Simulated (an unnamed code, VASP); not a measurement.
Given: the input of a run of the unnamed code on CdTe.

File input.yaml:

```yaml
crystal:
  lattice:
    - [0.0, 3.205, 3.205]
    - [3.205, 0.0, 3.205]
    - [3.205, 3.205, 0.0]
  atoms:
    - { symbol: Te, position: [0.75, 0.75, 0.75] }
    - { symbol: Cd, position: [0.0, 0.0, 0.0] }
kpoints:
  mp_grid: { grid: [7, 7, 7] }
scf:
  occupations: { method: fermi_dirac, width: 0.05 }
hamiltonian:
  xc: rpbe
  pseudopotentials: { kind: all_electron, lapw: { basis_error: 0.001 } }
output:
  forces: true
  stress: true
relax:
  f_tol: 0.005
  max_steps: 60
  cell: {}
```

Potentials or basis: all-electron LAPW, scalar-relativistic.

Run with:

```sh
$ dft run input.yaml --threads 1 --pin off --max-ram 3072MiB --backend cpu --events-out ev --progress --plain --runs-dir out
```

Q: Translate it to VASP 6.6.1. Potentials there: VASP PAW PBE potentials, release 64 (Te, Cd).

A: As run (the cutoff follows the program's own potentials):

INCAR

```
PREC     = Accurate       # precision mode
ENCUT    = 600            # plane-wave cutoff, eV
EDIFF    = 1E-6           # SCF threshold, eV
ISMEAR   = -1             # smearing method
SIGMA    = 0.05           # smearing width, eV
LREAL    = False          # projectors in reciprocal space
LASPH    = True           # aspherical terms in the spheres
NELM     = 80             # most SCF steps
ALGO     = Normal         # electronic algorithm
ISIF     = 3              # what is computed and relaxed
LWAVE    = False          # write WAVECAR
LCHARG   = False          # write CHGCAR
GGA      = RP             # functional
IBRION   = 2              # ionic algorithm
NSW      = 80             # ionic steps
EDIFFG   = -0.005         # ionic threshold
```

The input KPOINTS:

```
regular mesh
0
Gamma
  7 7 7
```

Contents of POSCAR:

```
CdTe
1.0
    0.0000000000      3.2050000000      3.2050000000
    3.2050000000      0.0000000000      3.2050000000
    3.2050000000      3.2050000000      0.0000000000
Te Cd
1 1
Direct
    0.7500000000      0.7500000000      0.7500000000
    0.0000000000      0.0000000000      0.0000000000
```

Potentials or basis: VASP PAW PBE potentials, release 64 (Te, Cd).

Command:

```bash
$ cat potpaw_PBE.64/Te/POTCAR potpaw_PBE.64/Cd/POTCAR > POTCAR
$ mpirun -np 1 vasp_std > vasp.out
```

Both were run:

|  | VASP | unnamed code | unnamed code less VASP |
| --- | --- | --- | --- |
| relaxed volume (Å³/atom) | 38.00 | 37.98 | -0.025 |
| relaxed cell length with the largest relative difference (Å) | 4.755 | 4.754 | -0.0010 |

VASP's potentials were made for PBE, not for RPBE. The unnamed code ran all-electron here, and VASP with PAW potentials.

Neither program's run includes spin-orbit coupling. Noted on VASP's run: the volume moved by over 15 %. Noted on the unnamed code's run: the volume moved by over 15 %.

Time and hardware:

|  | unnamed code | VASP |
| --- | --- | --- |
| wall time | 34 s | not given |
| run on | 1 thread | 1 core |
| processor | Arm Neoverse V1 | Intel Xeon 8259CL |
| launch command | `dft run input.yaml --threads 1 --pin off --max-ram 3072MiB --backend cpu --events-out ev --progress --plain --runs-dir out` | `mpirun -np 1 vasp_std > vasp.out` |

Each run was timed once on a host shared with other jobs, which can slow it. The unnamed code's time covers its whole relaxation, of 3 steps. The unnamed code was a development build. These times show the scale of the cost.
